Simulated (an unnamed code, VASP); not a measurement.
**Two plane-wave programs on TaF3**

File INCAR:

```
SYSTEM = TaF3
ALGO = Normal
EDIFF = 1E-6
ENCUT = 600
GGA = PE
GGA_COMPAT = .FALSE.
ISIF = 2
ISMEAR = -1
LASPH = .TRUE.
LCHARG = .FALSE.
LREAL = .FALSE.
LWAVE = .FALSE.
NBANDS = 24
NELM = 120
PREC = Accurate
SIGMA = 0.1
```

File KPOINTS:

```
k-points
0
G
  3 3 3
  0 0 0
```

Contents of POSCAR:

```
TaF3
1.0
    3.9012000000      0.0000000000      0.0000000000
    0.0000000000      3.9012000000      0.0000000000
    0.0000000000      0.0000000000      3.9012000000
Ta F
1 3
Direct
   -0.0029358084     -0.0006565098      0.0020033345
    0.5095142745      0.0031761289      0.0040939970
   -0.0176883521      0.4930384982     -0.0246840953
    0.0361334084      0.0100390239      0.5015097193
```

Input for the unnamed code:

```yaml
crystal:
  lattice:
    - [3.9012, 0.0, 0.0]
    - [0.0, 3.9012, 0.0]
    - [0.0, 0.0, 3.9012]
  atoms:
    - { symbol: Ta, position: [-0.0029358084336029984, -0.0006565098371548719, 0.0020033344778430493] }
    - { symbol: F, position: [0.5095142744507634, 0.0031761289222785507, 0.004093997032558232] }
    - { symbol: F, position: [-0.017688352098719263, 0.4930384981502481, -0.024684095345581386] }
    - { symbol: F, position: [0.03613340844960388, 0.010039023899249875, 0.5015097193362993] }
kpoints:
  mp_grid:
    grid: [3, 3, 3]
hamiltonian:
  xc: pbe
scf:
  occupations:
    method: fermi_dirac
output:
  forces: true
```

Alike in both runs: task single point; functional PBE; k mesh 3 × 3 × 3; no spin polarisation.

|  | VASP | unnamed code |
| --- | --- | --- |
| version | VASP 6.6.1 | unnamed code |
| potentials or method | VASP PAW PBE potentials, release 64 (Ta_pv, F) | plane waves, PAW |
| plane-wave cutoff (eV) | 600 | 420 |
| occupations | fermi-dirac, width 0.1 eV | fermi-dirac |
| valence electrons in the cell | 32 | 34 |

The unnamed code gave:

- rms of the force components (eV/Å): 0.788

Task: What did VASP give for the same quantities?

Result: rms of the force components (eV/Å): 0.823.

Atom by atom the forces differ by 0.036 eV/Å (rms over components). VASP's potentials hold 32 valence electrons a cell and the unnamed code's 34, so a difference there can come from the potentials and not from the codes.

The k mesh is coarse, so the values compare programs but aren't converged. Spin-orbit coupling is off throughout.
